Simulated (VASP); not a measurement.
# Sr2Be2Te3 (P-6m2) in VASP: further runs

Sr2Be2Te3 is run at these levels: PBE; tasks: single point, relaxation of cell and atoms.

Everything below comes from runs of VASP 6.6.1. Logs are shortened: lines on timing, memory, paths and dates and some standing lists are left out, and cuts for length are marked.

### 1 The cell of the first run

It takes space group P-6m2 (No. 187, hexagonal). Conventional cell: a = 6.702 Å, b = 6.702 Å, c = 6.439 Å, α = 90.00°, β = 90.00°, γ = 120.00°. Sr (site symmetry -6m2) has 2 Sr at 3.22 Å and 6 Te at 3.35 Å and 6 Be at 4.33 Å within 4.4 Å. Within 4.2 Å of Sr (site symmetry -6m2) lie 2 Sr at 3.22 Å and 6 Be at 4.08 Å. Be (site symmetry 3m) has 1 Be at 2.56 Å and 3 Te at 2.73 Å within 3.4 Å. Te (site symmetry mm2) has 2 Be at 2.73 Å and 4 Te at 3.33 to 3.37 Å and 2 Sr at 3.35 Å within 3.6 Å.

The cell was generated, and may not be a known phase.

### 2 Single point, PBE

File INCAR:

```
SYSTEM = Sr2Be2Te3
ALGO     = Normal         ! electronic algorithm
EDIFF    = 1E-7           ! SCF threshold, eV
ENCUT    = 520            ! plane-wave cutoff, eV
GGA      = PE             ! functional
ISIF     = 2              ! what is computed and relaxed
ISMEAR   = 0              ! smearing method
LASPH    = .True.         ! aspherical terms in the spheres
LCHARG   = .False.        ! write CHGCAR
LREAL    = .False.        ! projectors in reciprocal space
LWAVE    = .False.        ! write WAVECAR
NBANDS   = 30             ! bands
NELM     = 80             ! most SCF steps
PREC     = Accurate       ! precision mode
SIGMA    = 0.2            ! smearing width, eV
```

File KPOINTS:

```
k-points
0
Gamma
  3 3 3
  0 0 0
```

File POSCAR:

```
Sr2Be2Te3
1.0
    6.7018619730      0.0000000000      0.0000000000
   -3.3509309865      5.8039827213      0.0000000000
    0.0000000000      0.0000000000      6.4388354104
Sr Be Te
2 2 3
Direct
    0.6666666667      0.3333333333      0.5000000000
    0.6666666667      0.3333333333      0.0000000000
    0.0000000000      0.0000000000      0.1991362636
    0.0000000000      0.0000000000      0.8008637364
    0.1655070977      0.8344929023      0.5000000000
    0.1655070977      0.3310141955      0.5000000000
    0.6689858045      0.8344929023      0.5000000000
```

Potentials or basis: VASP PAW PBE potentials, release 64 (Sr_sv, Be, Te).

On the command line:

```bash
$ cat potpaw_PBE.64/Sr_sv/POTCAR potpaw_PBE.64/Be/POTCAR potpaw_PBE.64/Te/POTCAR > POTCAR
$ mpirun -np 1 vasp_std > vasp.out
```

OUTCAR:

```text
SYSTEM = Sr2Be2Te3
   EDIFF = 1E-7
   ENCUT = 520
   GGA = PE
   ISIF = 2
   ISMEAR = 0
   LASPH = .True.
   LREAL = .False.
   NELM = 80
   PREC = Accurate

 ion  position               nearest neighbor table
   1  0.667  0.333  0.500-   2 3.22   2 3.22   6 3.35   7 3.35   5 3.35   5 3.35   6 3.35   7 3.35

   2  0.667  0.333  0.000-   1 3.22   1 3.22
   3  0.000  0.000  0.199-   5 2.73   7 2.73   6 2.73
   4  0.000  0.000  0.801-   5 2.73   7 2.73   6 2.73
   5  0.166  0.834  0.500-   3 2.73   4 2.73   7 3.33   6 3.33   1 3.35   1 3.35   7 3.37   6 3.37

   6  0.166  0.331  0.500-   3 2.73   4 2.73   5 3.33   7 3.33   1 3.35   1 3.35   5 3.37   7 3.37

   7  0.669  0.834  0.500-   3 2.73   4 2.73   5 3.33   6 3.33   1 3.35   1 3.35   5 3.37   6 3.37

  LATTYP: Found a hexagonal cell.
 ALAT       =     6.7018619730
 C/A-ratio  =     0.9607532110

  Lattice vectors:

 A1 = (   6.7018619730,   0.0000000000,   0.0000000000)
 A2 = (  -3.3509309865,   5.8039827213,   0.0000000000)
 A3 = (   0.0000000000,   0.0000000000,   6.4388354104)

Analysis of symmetry for initial positions (statically):
=====================================================================
 Subroutine PRICEL returns:
 Original cell was already a primitive cell.

 Routine SETGRP: Setting up the symmetry group for a
 hexagonal supercell.

 Subroutine GETGRP returns: Found 12 space group operations
 (whereof 12 operations were pure point group operations)
 out of a pool of 24 trial point group operations.

The static configuration has the point symmetry D_3h.

Analysis of symmetry for dynamics (positions and initial velocities):
=====================================================================
 Subroutine PRICEL returns:
 Original cell was already a primitive cell.

 Routine SETGRP: Setting up the symmetry group for a
 hexagonal supercell.

 Subroutine GETGRP returns: Found 12 space group operations
 (whereof 12 operations were pure point group operations)
 out of a pool of 24 trial point group operations.

The dynamic configuration has the point symmetry D_3h.

 Subroutine INISYM returns: Found 12 space group operations
 (whereof 12 operations are pure point group operations),
 and found     1 'primitive' translations

[... 85 lines left out ...]
   EDIFF  = 0.1E-06   stopping-criterion for ELM
   LREAL  =      F    real-space projection
   EDIFFG = 0.1E-05   stopping-criterion for IOM
   NSW    =      0    number of steps for IOM
   IBRION =     -1    ionic relax: 0-MD 1-quasi-New 2-CG
   NFREE  =      0    steps in history (QN), initial steepest desc. (CG)
   ISIF   =      2    stress and relaxation
   ISYM   =      2    0-nonsym 1-usesym 2-fastsym
   POTIM  = 0.5000    time-step for ionic-motion
   TEBEG  =    0.0;   TEEND  =   0.0 temperature during run
   PSTRESS=    0.0 pullay stress
   NELECT =      42.0000    total number of electrons
   NUPDOWN=      -1.0000    fix difference up-down
   EMIN   =  10.00;   EMAX   =-10.00  energy-range for DOS
   EFERMI =   0.00;   METHOD = LEGACY
   ISMEAR =     0;   SIGMA  =   0.20  broadening in eV -4-tet -1-fermi 0-gaus
   EFERMI_NEDOS =   21; number of points for ismear=-14 and -15
   IALGO  =     38    algorithm
   IMIX   =      4    mixing-type and parameters
     AMIX     =   0.40;   BMIX     =  1.00
     AMIX_MAG =   1.60;   BMIX_MAG =  1.00
  volume/ion in A,a.u.               =      35.78       241.45
  Fermi-wavevector in a.u.,A,eV,Ry     =   0.902779  1.706006 11.088892  0.815011
  Thomas-Fermi vector in A             =   2.026025
   LORBIT       =      0    0 simple, 1 ext, 2 COOP (PROOUT), +10 PAW based schemes
   GGA     = PE    functional components
   LHFCALC =     F    Hartree Fock is set to
   AEXX    =    0.0000 exact exchange contribution
   IVDW    =     0    specifies the selected vdW correction
   LEPSILON=     F    determine dielectric tensor
   LRPA    =     F    only Hartree local field effects (RPA)
 non-spin polarized calculation
 Gauss-broadening in eV      SIGMA  =   0.20
  energy-cutoff  :      520.00
  volume of cell :      250.45
 maximum number of plane-waves:      6767
 NGX is ok and might be reduce to    50

 number of electron      42.0000001 magnetization

 Free energy of the ion-electron system (eV)
  ---------------------------------------------------
  ext. energy  EPLUGINS =         0.00000000
  ---------------------------------------------------
  free energy    TOTEN  =       -18.90365147 eV

  energy without entropy =      -18.85357169  energy(sigma->0) =      -18.87861158

 E-fermi :   3.5932     XC(G=0):  -7.8159

 val. band max:        3.5320345227   @ k =   0.3333   0.3333   0.3333
 cond. band min:       3.6049534038   @ k =   0.0000   0.0000   0.0000
 fundamental gap:      0.0729188811
 Fermi energy:         3.5931897098

 k-point     1 :       0.0000    0.0000    0.0000
  band No.  band energies     occupation
      1     -33.8836      2.00000
      2     -32.5376      2.00000
      3     -16.1773      2.00000
      4     -15.8369      2.00000
      5     -15.8369      2.00000
      6     -14.5880      2.00000
[... 187 lines left out ...]
     29       5.8041      0.00000
     30       6.2164      0.00000

------------------------ aborting loop because EDIFF is reached ----------------------------------------

  FORCE on cell =-STRESS in cart. coord.  units (eV):
  Direction    XX          YY          ZZ          XY          YZ          ZX
  --------------------------------------------------------------------------------------
  -------------------------------------------------------------------------------------
  Total        0.5916995      0.5916995      0.2803265      0.0000000     -0.0000000      0.0000000
  in kB        3.7851483      3.7851483      1.7932708      0.0000000     -0.0000000      0.0000000
  external PRESSURE =       3.1211891 kB  Pullay stress =       0.0000000 kB

 VOLUME and BASIS-vectors are now :
 -----------------------------------------------------------------------------
  energy-cutoff  :      520.00
  volume of cell :      250.45
      direct lattice vectors                 reciprocal lattice vectors
     6.701861973  0.000000000  0.000000000     0.149212264  0.086147741  0.000000000
    -3.350930986  5.803982721  0.000000000     0.000000000  0.172295482  0.000000000
     0.000000000  0.000000000  6.438835410     0.000000000  0.000000000  0.155307588

 POSITION                                       TOTAL-FORCE (eV/Angst)
 -----------------------------------------------------------------------------------
      3.35093      1.93466      3.21942        -0.000000      0.000000     -0.000000
      3.35093      1.93466      0.00000        -0.000000      0.000000     -0.000000
      0.00000      0.00000      1.28221        -0.000000      0.000000      0.015858
      0.00000      0.00000      5.15663        -0.000000      0.000000     -0.015858
     -1.68712      4.84338      3.21942         0.029811     -0.017211      0.000000
     -0.00000      1.92120      3.21942        -0.000000      0.034423     -0.000000
      1.68712      4.84338      3.21942        -0.029811     -0.017211      0.000000
 -----------------------------------------------------------------------------------
    total drift:                               -0.000000      0.000000      0.000000

  FREE ENERGIE OF THE ION-ELECTRON SYSTEM (eV)
  ---------------------------------------------------
  free  energy   TOTEN  =       -18.9036514717 eV

  energy  without entropy=      -18.8535716948  energy(sigma->0) =      -18.87861158
```

OSZICAR:

```text
N       E                     dE             d eps       ncg     rms          rms(c)
DAV:   1     0.226008125879E+03    0.22601E+03   -0.16730E+04   360   0.114E+03
DAV:   2     0.256037348577E+01   -0.22345E+03   -0.21799E+03   450   0.233E+02
DAV:   3    -0.181122100263E+02   -0.20673E+02   -0.20340E+02   584   0.604E+01
DAV:   4    -0.193148331589E+02   -0.12026E+01   -0.11702E+01   560   0.132E+01
DAV:   5    -0.193581098282E+02   -0.43277E-01   -0.43254E-01   524   0.209E+00    0.206E+01
DAV:   6    -0.190140991415E+02    0.34401E+00   -0.33699E-01   480   0.284E+00    0.120E+01
DAV:   7    -0.188903803511E+02    0.12372E+00   -0.63646E-01   480   0.331E+00    0.108E+00
DAV:   8    -0.188986815223E+02   -0.83012E-02   -0.84544E-02   524   0.107E+00    0.693E-01
DAV:   9    -0.189008086492E+02   -0.21271E-02   -0.45164E-03   490   0.300E-01    0.300E-01
DAV:  10    -0.189026601110E+02   -0.18515E-02   -0.19798E-03   486   0.192E-01    0.662E-02
DAV:  11    -0.189031035481E+02   -0.44344E-03   -0.27461E-04   520   0.574E-02    0.295E-02
DAV:  12    -0.189036035810E+02   -0.50003E-03   -0.62577E-04   468   0.640E-02    0.239E-02
DAV:  13    -0.189036394929E+02   -0.35912E-04   -0.43471E-05   490   0.159E-02    0.155E-02
DAV:  14    -0.189036490048E+02   -0.95119E-05   -0.11906E-05   486   0.119E-02    0.420E-03
DAV:  15    -0.189036506621E+02   -0.16573E-05   -0.25237E-06   484   0.432E-03    0.269E-03
DAV:  16    -0.189036510700E+02   -0.40788E-06   -0.17057E-07   394   0.166E-03    0.130E-03
DAV:  17    -0.189036514545E+02   -0.38451E-06   -0.24612E-07   356   0.181E-03    0.679E-04
DAV:  18    -0.189036514717E+02   -0.17183E-07   -0.11921E-08   332   0.485E-04
   1 F= -.18903651E+02 E0= -.18878612E+02  d E =-.500798E-01
```

stdout:

```text
POSCAR found type information on POSCAR SrBeTe
 POSCAR found :  3 types and       7 ions
 scaLAPACK will be used
 LDA part: xc-table for (Slater+PW92), standard interpolation
 POSCAR, INCAR and KPOINTS ok, starting setup
 FFT: planning ... GRIDC
 FFT: planning ... GRID_SOFT
 FFT: planning ... GRID
 WAVECAR not read
 entering main loop
```

Run time: 94 s. Hardware: 1 thread of Intel Xeon Platinum 8259CL at 2.50GHz (Skylake/Cascade Lake), shared host; peak memory 0.35 GiB.

Results:

```
Free energy            : -18.9037 eV
Pressure               : 0.3 GPa
Largest force          : 0.034 eV/Å
Band gap on the k mesh : zero (bands 21 and 22 overlap by 1.08 eV)
```

Forces on the atoms (eV/Å):
```
Sr   0.000  0.000  0.000
Sr   0.000  0.000  0.000
Be   0.000  0.000  0.016
Be   0.000  0.000 -0.016
Te   0.030 -0.017  0.000
Te   0.000  0.034  0.000
Te  -0.030 -0.017  0.000
```

Caveat: the k points lie up to 0.36 Å⁻¹ apart, too coarse for converged energies and pressures of a metal; spin-orbit coupling is left out, which moves the levels of the heavy elements.

### 3 Relaxation of cell and atoms, PBE

This run uses another cell than the first one, of 25.83 Å³/atom.

File INCAR:

```
PREC = Accurate
ENCUT = 600
EDIFF = 1E-7
ISMEAR = 0
SIGMA = 0.2
LREAL = False
LASPH = True
NELM = 60
ALGO = Normal
ISIF = 3
LWAVE = False
LCHARG = False
GGA = PE
IBRION = 2
NSW = 36
EDIFFG = -0.08
```

File KPOINTS:

```
regular mesh
0
Gamma
  3 3 3
```

File POSCAR:

```
Sr2Be2Te3
1.0
    5.8552781600      0.0000000000      0.0000000000
   -2.9276390800      5.0708196300      0.0000000000
    0.0000000000      0.0000000000      6.0906300500
Sr Be Te
2 2 3
Direct
    0.6666666700      0.3333333300      0.5000000000
    0.6666666700      0.3333333300      0.0000000000
    0.0000000000      0.0000000000      0.1648214400
    0.0000000000      0.0000000000      0.8351785600
    0.1552839700      0.8447160300      0.5000000000
    0.1552839700      0.3105679400      0.5000000000
    0.6894320600      0.8447160300      0.5000000000
```

Potentials or basis: VASP PAW PBE potentials, release 64 (Sr_sv, Be, Te).

On the command line:

```bash
$ cat potpaw_PBE.64/Sr_sv/POTCAR potpaw_PBE.64/Be/POTCAR potpaw_PBE.64/Te/POTCAR > POTCAR
$ mpirun -np 1 vasp_std > vasp.out
```

Run time: 8.4 min. Hardware: 1 thread of Intel Xeon Platinum 8259CL at 2.50GHz (Skylake/Cascade Lake), shared host; peak memory 0.36 GiB.

The run converged. Its results:

```yaml
Free_energy: -18.9010 eV
Relaxed_volume: 36.02 Å³/atom
Relaxed_cell: a = 6.735 Å, b = 6.735 Å, c = 6.419 Å, α = 90.00°, β = 90.00°, γ = 120.00°
Space_group_after_relaxing_to_0.1_Å: P-6m2 (No. 187)
Energy_gained_by_relaxing: 664.4 meV/atom
Ionic_steps: 10
Pressure_after_relaxing: 0.1 GPa
Largest_force_after_relaxing: 0.059 eV/Å
Band_gap_on_the_k_mesh: zero (bands 21 and 22 overlap by 1.08 eV)
```

Forces on the atoms (eV/Å):
```
Sr   0.000  0.000  0.000
Sr   0.000  0.000  0.000
Be   0.000  0.000  0.059
Be   0.000  0.000 -0.059
Te  -0.003  0.002  0.000
Te   0.000 -0.003  0.000
Te   0.003  0.002  0.000
```

Stress tensor (GPa, compression positive):
```
-0.05  0.00  0.00
 0.00 -0.05  0.00
 0.00  0.00  0.31
```

Step by step:
```
step  energy change (eV)  largest force (eV/Å)  pressure (GPa)  volume (Å³)
   1              0.0000                5.3597           20.44       180.84
   2             -3.5287                1.5304           -2.09       279.40
   3             -4.3001                1.2430            1.31       235.61
   4             -4.2998                1.2415            1.09       237.29
   5             -4.5215                0.6938            0.13       247.10
   6             -4.6083                0.3414           -0.76       260.30
   7             -4.6410                0.2039           -0.11       254.04
   8             -4.6430                0.1569            0.11       252.12
   9             -4.6494                0.1017            0.09       252.12
  10             -4.6508                0.0593            0.07       252.12
```

Final structure:
```cif
data_structure
_symmetry_space_group_name_H-M 'P 1'
_symmetry_Int_Tables_number 1
_cell_length_a 6.7347
_cell_length_b 6.7347
_cell_length_c 6.4185
_cell_angle_alpha 90.000
_cell_angle_beta 90.000
_cell_angle_gamma 120.000
_cell_volume 252.12
loop_
_atom_site_label
_atom_site_type_symbol
_atom_site_fract_x
_atom_site_fract_y
_atom_site_fract_z
_atom_site_occupancy
Sr1 Sr 0.66667 0.33333 0.50000 1
Sr2 Sr 0.66667 0.33333 0.00000 1
Be1 Be 0.00000 0.00000 0.19728 1
Be2 Be 0.00000 0.00000 0.80272 1
Te1 Te 0.16549 0.83451 0.50000 1
Te2 Te 0.16549 0.33097 0.50000 1
Te3 Te 0.66903 0.83451 0.50000 1
```

Levels at points of the mesh, in eV from the Fermi level:
```tsv
k point	band 17	band 18	band 19	band 20	band 21	band 22	band 23	band 24	band 25
(0.00, 0.00, 0.00)	-2.45	-2.45	-0.93	0.02	0.02	0.06	0.38	0.38	1.15
```

Caveat: the k points lie up to 0.36 Å⁻¹ apart in the final cell, too coarse for converged energies and pressures of a metal; the volume moved by over 15 % at a fixed basis, so the end points are rough; spin-orbit coupling is left out, which moves the levels of the heavy elements; the relaxation stopped at a loose force limit of 0.08 eV/Å, so its end isn't a converged minimum.

The gap in the log of VASP goes by the Fermi energy; the results here count the filled bands.